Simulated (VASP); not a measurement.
# Na (Fm-3m) in VASP: notebook

The runs below take Na through single point, relaxation of cell and atoms, with r2SCAN.

Program: VASP 6.6.1. These are calculated values, not measurements. Logs are shortened: lines on timing, memory, paths and dates and some standing lists are left out, and cuts for length are marked.

**1. The cell of the first run**

Symmetry: Fm-3m, No. 225, cubic system. The conventional cell has a = 5.226 Å, b = 5.226 Å, c = 5.226 Å, α = 90.00°, β = 90.00°, γ = 90.00°. Within 4.9 Å of Na (site symmetry m-3m) lie 12 Na at 3.70 Å.

This isn't the form of Na at room conditions, which is bcc.

**2. Single point, r2SCAN**

POSCAR

```
Na
1.0
    0.0000000000      2.6131312124      2.6131312124
    2.6131312124      0.0000000000      2.6131312124
    2.6131312124      2.6131312124      0.0000000000
Na
1
Direct
    0.0000000000      0.0000000000      0.0000000000
```

INCAR.step1

```
PREC = Accurate ; ENCUT = 520
ISMEAR = 0 ; SIGMA = 0.1
LREAL = False ; LASPH = True
NELM = 80 ; NBANDS = 10
GGA = PE ; ALGO = Normal
EDIFF = 1E-4 ; LWAVE = True
LCHARG = False
```

INCAR.step2

```
PREC = Accurate ; ENCUT = 520
EDIFF = 1E-6 ; ISMEAR = 0
SIGMA = 0.1 ; LREAL = False
LASPH = True ; NELM = 80
ALGO = Normal ; ISIF = 2
LWAVE = False ; LCHARG = True
METAGGA = R2SCAN ; LMIXTAU = True
LELF = True ; LVHAR = True
NBANDS = 10 ; ISTART = 1
```

KPOINTS

```
Automatic mesh
0
Gamma
  6 6 6
```

Potentials or basis: VASP PAW PBE potentials, release 64 (Na_pv).

Run with:

```bash
cat potpaw_PBE.64/Na_pv/POTCAR > POTCAR
cp INCAR.step1 INCAR
mpirun -np 1 vasp_std > vasp.out
cp INCAR.step2 INCAR
mpirun -np 1 vasp_std > vasp.out
```

OUTCAR:

```text
PREC = Accurate
   ENCUT = 520
   EDIFF = 1E-6
   ISMEAR = 0
   LREAL = False
   LASPH = True
   NELM = 80
   ISIF = 2
   METAGGA = R2SCAN
   ISTART = 1

 ion  position               nearest neighbor table
   1  0.000  0.000  0.000-

  LATTYP: Found a face centered cubic cell.
 ALAT       =     5.2262624248

  Lattice vectors:

 A1 = (   0.0000000000,   2.6131312124,   2.6131312124)
 A2 = (   2.6131312124,   0.0000000000,   2.6131312124)
 A3 = (   2.6131312124,   2.6131312124,   0.0000000000)

Analysis of symmetry for initial positions (statically):
=====================================================================
 Subroutine PRICEL returns:
 Original cell was already a primitive cell.

 Routine SETGRP: Setting up the symmetry group for a
 face centered cubic supercell.

 Subroutine GETGRP returns: Found 48 space group operations
 (whereof 48 operations were pure point group operations)
 out of a pool of 48 trial point group operations.

The static configuration has the point symmetry O_h .

Analysis of symmetry for dynamics (positions and initial velocities):
=====================================================================
 Subroutine PRICEL returns:
 Original cell was already a primitive cell.

 Routine SETGRP: Setting up the symmetry group for a
 face centered cubic supercell.

 Subroutine GETGRP returns: Found 48 space group operations
 (whereof 48 operations were pure point group operations)
 out of a pool of 48 trial point group operations.

The dynamic configuration has the point symmetry O_h .

 Subroutine INISYM returns: Found 48 space group operations
 (whereof 48 operations are pure point group operations),
 and found     1 'primitive' translations

----------------------------------------------------------------------------------------

                                     Primitive cell

  volume of cell :      35.6873

  direct lattice vectors                    reciprocal lattice vectors
     0.000000000  2.613131212  2.613131212    -0.191341329  0.191341329  0.191341329
     2.613131212  0.000000000  2.613131212     0.191341329 -0.191341329  0.191341329
     2.613131212  2.613131212  0.000000000     0.191341329  0.191341329 -0.191341329

  length of vectors
     3.695525601  3.695525601  3.695525601     0.331412904  0.331412904  0.331412904

  position of ions in fractional coordinates (direct lattice)
     0.000000000  0.000000000  0.000000000

  ion indices of the primitive-cell ions
   primitive index   ion index
                 1           1

----------------------------------------------------------------------------------------

 KPOINTS: Automatic mesh

Automatic generation of k-mesh.
 Grid dimensions read from file:
 generate k-points for:    6    6    6

 Generating k-lattice:

  Cartesian coordinates                     Fractional coordinates (reciprocal lattice)
    -0.031890222  0.031890222  0.031890222     0.166666667  0.000000000  0.000000000
     0.031890222 -0.031890222  0.031890222     0.000000000  0.166666667  0.000000000
     0.031890222  0.031890222 -0.031890222     0.000000000  0.000000000  0.166666667

  Length of vectors
     0.055235484  0.055235484  0.055235484

  Shift w.r.t. Gamma in fractional coordinates (k-lattice)
     0.000000000  0.000000000  0.000000000

 Subroutine IBZKPT returns following result:
 ===========================================

 Found     16 irreducible k-points:

 Following reciprocal coordinates:
            Coordinates               Weight
  0.000000  0.000000  0.000000      1.000000
  0.166667  0.000000  0.000000      8.000000
  0.333333  0.000000  0.000000      8.000000
  0.500000  0.000000  0.000000      4.000000
  0.166667  0.166667  0.000000      6.000000
  0.333333  0.166667  0.000000     24.000000
[... 8 lines left out ...]
 -0.333333  0.333333  0.166667     24.000000
 -0.333333  0.500000  0.166667     12.000000
   k-points           NKPTS =     16   k-points in BZ     NKDIM =     16   number of bands    NBANDS=     10
   number of dos      NEDOS =    301   number of ions     NIONS =      1
   total plane-waves  NPLWV =  21952
   dimension x,y,z NGX =    28 NGY =   28 NGZ =   28
   dimension x,y,z NGXF=    56 NGYF=   56 NGZF=   56
   ions per type =               1
   NGX,Y,Z   is equivalent  to a cutoff of  12.60, 12.60, 12.60 a.u.
   NGXF,Y,Z  is equivalent  to a cutoff of  25.19, 25.19, 25.19 a.u.
 SYSTEM =  unknown system
   PREC   = accura    normal or accurate (medium, high low for compatibility)
   ISTART =      1    job   : 0-new  1-cont  2-samecut
   ICHARG =      0    charge: 1-file 2-atom 10-const
   ISPIN  =      1    spin polarized calculation?
   LNONCOLLINEAR =      F non collinear calculations
   LSORBIT =      F    spin-orbit coupling
   LASPH  =      T    aspherical Exc in radial PAW
   ENCUT  =  520.0 eV  38.22 Ry    6.18 a.u.   6.87  6.87  6.87*2*pi/ulx,y,z
   NELM   =     80;   NELMIN=  2; NELMDL=  0     # of ELM steps
   EDIFF  = 0.1E-05   stopping-criterion for ELM
   LREAL  =      F    real-space projection
   EDIFFG = 0.1E-04   stopping-criterion for IOM
   NSW    =      0    number of steps for IOM
   IBRION =     -1    ionic relax: 0-MD 1-quasi-New 2-CG
   NFREE  =      0    steps in history (QN), initial steepest desc. (CG)
   ISIF   =      2    stress and relaxation
   ISYM   =      2    0-nonsym 1-usesym 2-fastsym
   POTIM  = 0.5000    time-step for ionic-motion
   TEBEG  =    0.0;   TEEND  =   0.0 temperature during run
   PSTRESS=    0.0 pullay stress
   NELECT =       7.0000    total number of electrons
   NUPDOWN=      -1.0000    fix difference up-down
   EMIN   =  10.00;   EMAX   =-10.00  energy-range for DOS
   EFERMI =   0.00;   METHOD = LEGACY
   ISMEAR =     0;   SIGMA  =   0.10  broadening in eV -4-tet -1-fermi 0-gaus
   EFERMI_NEDOS =   21; number of points for ismear=-14 and -15
   IALGO  =     38    algorithm
   IMIX   =      4    mixing-type and parameters
     AMIX     =   0.40;   BMIX     =  1.00
     AMIX_MAG =   1.60;   BMIX_MAG =  1.00
  volume/ion in A,a.u.               =      35.69       240.83
  Fermi-wavevector in a.u.,A,eV,Ry     =   0.951195  1.797498 12.310173  0.904772
  Thomas-Fermi vector in A             =   2.079643
   LORBIT       =      0    0 simple, 1 ext, 2 COOP (PROOUT), +10 PAW based schemes
   METAGGA = R2SCAN    functional components
   LHFCALC =     F    Hartree Fock is set to
   AEXX    =    0.0000 exact exchange contribution
   IVDW    =     0    specifies the selected vdW correction
   LEPSILON=     F    determine dielectric tensor
   LRPA    =     F    only Hartree local field effects (RPA)
 non-spin polarized calculation
 Gauss-broadening in eV      SIGMA  =   0.10
  energy-cutoff  :      520.00
  volume of cell :       35.69
 maximum number of plane-waves:       982
   NGX = 13   NGY = 13   NGZ = 13

 number of electron       7.0000006 magnetization

 Free energy of the ion-electron system (eV)
  ---------------------------------------------------
  ext. energy  EPLUGINS =         0.00000000
  ---------------------------------------------------
  free energy    TOTEN  =        -3.53992695 eV

  energy without entropy =       -3.53538155  energy(sigma->0) =       -3.53765425

 E-fermi :   0.2155     XC(G=0):  -7.0288

 val. band max:        0.1578180527   @ k =   0.5000   0.3333   0.1667
 cond. band min:       0.7635921407   @ k =   0.5000   0.1667   0.0000
 fundamental gap:      0.6057740880
 Fermi energy:         0.2154824332

 k-point     1 :       0.0000    0.0000    0.0000
  band No.  band energies     occupation
      1     -25.5174      2.00000
      2     -25.5170      2.00000
      3     -25.5170      2.00000
      4      -3.1153      2.00000
      5      12.4578      0.00000
      6      12.4579      0.00000
      7      12.4579      0.00000
      8      13.7725      0.00000
      9      14.6756      0.00000
     10      14.6757      0.00000

 k-point     2 :       0.1667    0.0000    0.0000
  band No.  band energies     occupation
      1     -25.5273      2.00000
      2     -25.5187      2.00000
      3     -25.5184      2.00000
      4      -2.6103      2.00000
      5       8.6109      0.00000
      6      11.9422      0.00000
      7      11.9424      0.00000
      8      13.4949      0.00000
      9      15.2964      0.00000
     10      15.2966      0.00000

 k-point     3 :       0.3333    0.0000    0.0000
  band No.  band energies     occupation
      1     -25.5478      2.00000
      2     -25.5215      2.00000
      3     -25.5211      2.00000
      4      -1.1258      2.00000
      5       4.6051      0.00000
      6      11.4955      0.00000
      7      11.4958      0.00000
      8      12.8360      0.00000
      9      13.7582      0.00000
     10      13.7588      0.00000

 k-point     4 :       0.5000    0.0000    0.0000
  band No.  band energies     occupation
      1     -25.5579      2.00000
      2     -25.5229      2.00000
      3     -25.5225      2.00000
      4       0.9600      0.00000
      5       1.6705      0.00000
      6      11.4185      0.00000
      7      11.4190      0.00000
      8      12.7356      0.00000
      9      13.0708      0.00000
     10      13.0715      0.00000

 k-point     5 :       0.1667    0.1667    0.0000
  band No.  band energies     occupation
      1     -25.5271      2.00000
      2     -25.5209      2.00000
      3     -25.5207      2.00000
      4      -2.4430      2.00000
      5       9.7561      0.00000
      6      10.5516      0.00000
      7      10.5516      0.00000
      8      11.6406      0.00000
      9      14.1112      0.00000
     10      17.7711      0.00000

 k-point     6 :       0.3333    0.1667    0.0000
  band No.  band energies     occupation
      1     -25.5420      2.00000
      2     -25.5242      2.00000
      3     -25.5240      2.00000
      4      -1.2878      2.00000
      5       6.2053      0.00000
      6       9.4321      0.00000
      7       9.8916      0.00000
      8      11.1244      0.00000
      9      14.5605      0.00000
     10      16.7889      0.00000
[... 79 lines left out ...]
 k-point    13 :       0.5000    0.5000    0.0000
  band No.  band energies     occupation
      1     -25.5555      2.00000
      2     -25.5320      2.00000
      3     -25.5318      2.00000
      4       2.3518      0.00000
      5       3.0320      0.00000
      6       7.1401      0.00000
      7       8.4323      0.00000
      8       8.4323      0.00000
      9      10.9907      0.00000
     10      21.9762      0.00000

 k-point    14 :       0.5000    0.3333    0.1667
  band No.  band energies     occupation
      1     -25.5475      2.00000
      2     -25.5335      2.00000
      3     -25.5260      2.00000
      4       0.1578      1.58521
      5       5.3070      0.00000
      6       6.2289      0.00000
      7       8.2922      0.00000
      8      12.6865      0.00000
      9      14.6768      0.00000
     10      15.2793      0.00000

 k-point    15 :      -0.3333    0.3333    0.1667
  band No.  band energies     occupation
      1     -25.5486      2.00000
      2     -25.5385      2.00000
      3     -25.5284      2.00000
      4       2.1713      0.00000
      5       2.8678      0.00000
      6       5.8435      0.00000
      7       7.3801      0.00000
      8      13.8256      0.00000
      9      13.9438      0.00000
     10      17.4114      0.00000

 k-point    16 :      -0.3333    0.5000    0.1667
  band No.  band energies     occupation
      1     -25.5496      2.00000
      2     -25.5378      2.00000
      3     -25.5322      2.00000
      4       2.9394      0.00000
      5       3.4883      0.00000
      6       4.7056      0.00000
      7       6.5307      0.00000
      8      12.1166      0.00000
      9      14.0957      0.00000
     10      17.5581      0.00000

------------------------ aborting loop because EDIFF is reached ----------------------------------------

  FORCE on cell =-STRESS in cart. coord.  units (eV):
  Direction    XX          YY          ZZ          XY          YZ          ZX
  --------------------------------------------------------------------------------------
  -------------------------------------------------------------------------------------
  Total        0.1178934      0.1178934      0.1178934      0.0000000      0.0000000      0.0000000
  in kB        5.2928099      5.2928099      5.2928099      0.0000000      0.0000000      0.0000000
  external PRESSURE =       5.2928099 kB  Pullay stress =       0.0000000 kB

 VOLUME and BASIS-vectors are now :
 -----------------------------------------------------------------------------
  energy-cutoff  :      520.00
  volume of cell :       35.69
      direct lattice vectors                 reciprocal lattice vectors
     0.000000000  2.613131212  2.613131212    -0.191341329  0.191341329  0.191341329
     2.613131212  0.000000000  2.613131212     0.191341329 -0.191341329  0.191341329
     2.613131212  2.613131212  0.000000000     0.191341329  0.191341329 -0.191341329

 POSITION                                       TOTAL-FORCE (eV/Angst)
 -----------------------------------------------------------------------------------
      0.00000      0.00000      0.00000         0.000000      0.000000      0.000000
 -----------------------------------------------------------------------------------
    total drift:                               -0.000000     -0.000000     -0.000000

  FREE ENERGIE OF THE ION-ELECTRON SYSTEM (eV)
  ---------------------------------------------------
  free  energy   TOTEN  =        -3.5399269493 eV

  energy  without entropy=       -3.5353815498  energy(sigma->0) =       -3.53765425
```

It took 39 s on 1 thread of Intel Xeon 8259CL, shared host; peak memory 0.15 GiB.

Results:

- Free energy: -3.5399 eV
- Pressure: 0.5 GPa
- Band gap on the k mesh: zero (an odd number of electrons rules out a gap without spin polarisation)

Levels at points of the mesh, in eV from the Fermi level:
```tsv
k point	band 1	band 2	band 3	band 4	band 5	band 6	band 7	band 8	band 9
(0.00, 0.00, 0.00)	-25.73	-25.73	-25.73	-3.33	12.24	12.24	12.24	13.56	14.46
(0.50, 0.00, 0.00)	-25.77	-25.74	-25.74	0.74	1.46	11.20	11.20	12.52	12.86
(0.50, 0.50, 0.00)	-25.77	-25.75	-25.75	2.14	2.82	6.92	8.22	8.22	10.78
```

Caveat: the PAW data sets were made with another functional, which shifts forces and pressure a little.

**3. Single point, r2SCAN**

This run uses another cell than the first one, of 37.58 Å³/atom.

POSCAR

```
Na
1.0
    0.0000000000      2.6586427899      2.6586427899
    2.6586427899      0.0000000000      2.6586427899
    2.6586427899      2.6586427899      0.0000000000
Na
1
Direct
    0.0000000000      0.0000000000      0.0000000000
```

INCAR.step1

```
ALGO     = Normal         # electronic algorithm
EDIFF    = 1E-4           # SCF threshold, eV
ENCUT    = 520            # plane-wave cutoff, eV
GGA      = PE             # functional
ISMEAR   = 0              # smearing method
LASPH    = T              # aspherical terms in the spheres
LCHARG   = F              # write CHGCAR
LREAL    = F              # projectors in reciprocal space
LWAVE    = T              # write WAVECAR
NBANDS   = 10             # bands
NELM     = 60             # most SCF steps
PREC     = Accurate       # precision mode
SIGMA    = 0.1            # smearing width, eV
```

INCAR.step2

```
ALGO     = Normal         # electronic algorithm
EDIFF    = 1E-7           # SCF threshold, eV
ENCUT    = 520            # plane-wave cutoff, eV
ISIF     = 2              # what is computed and relaxed
ISMEAR   = 0              # smearing method
ISTART   = 1            
LASPH    = T              # aspherical terms in the spheres
LCHARG   = F              # write CHGCAR
LMIXTAU  = T            
LREAL    = F              # projectors in reciprocal space
LWAVE    = F              # write WAVECAR
METAGGA  = R2SCAN         # meta-GGA
NBANDS   = 10             # bands
NELM     = 60             # most SCF steps
PREC     = Accurate       # precision mode
SIGMA    = 0.1            # smearing width, eV
```

KPOINTS

```
k-points
0
Gamma
  14 14 14
```

Potentials or basis: VASP PAW PBE potentials, release 64 (Na_pv).

Run with:

```bash
cat potpaw_PBE.64/Na_pv/POTCAR > POTCAR
cp INCAR.step1 INCAR
mpirun -np 1 vasp_std > vasp.out
cp INCAR.step2 INCAR
mpirun -np 1 vasp_std > vasp.out
```

It took 3.6 min on 1 thread of Intel Xeon 8259CL, shared host; peak memory 0.17 GiB.

Results (log left out):

```yaml
Free_energy: -3.5564 eV
Pressure: 0.0 GPa
Band_gap_on_the_k_mesh: zero (an odd number of electrons rules out a gap without spin polarisation)
```

Levels at points of the mesh, in eV from the Fermi level:
| k point | band 2 | band 3 | band 4 | band 5 | band 6 | band 7 |
| --- | --- | --- | --- | --- | --- | --- |
| (0.00, 0.00, 0.00) | -26.01 | -26.01 | -3.45 | 11.69 | 11.69 | 11.69 |
| (0.50, 0.00, 0.00) | -26.01 | -26.01 | 0.51 | 1.17 | 10.69 | 10.69 |
| (0.50, 0.50, 0.00) | -26.02 | -26.02 | 1.85 | 2.52 | 6.55 | 7.71 |

Caveat: the PAW data sets were made with another functional, which shifts forces and pressure a little.

(Part 1 of 2 ends here.)

The gap in the log of VASP goes by the Fermi energy; the results here count the filled bands.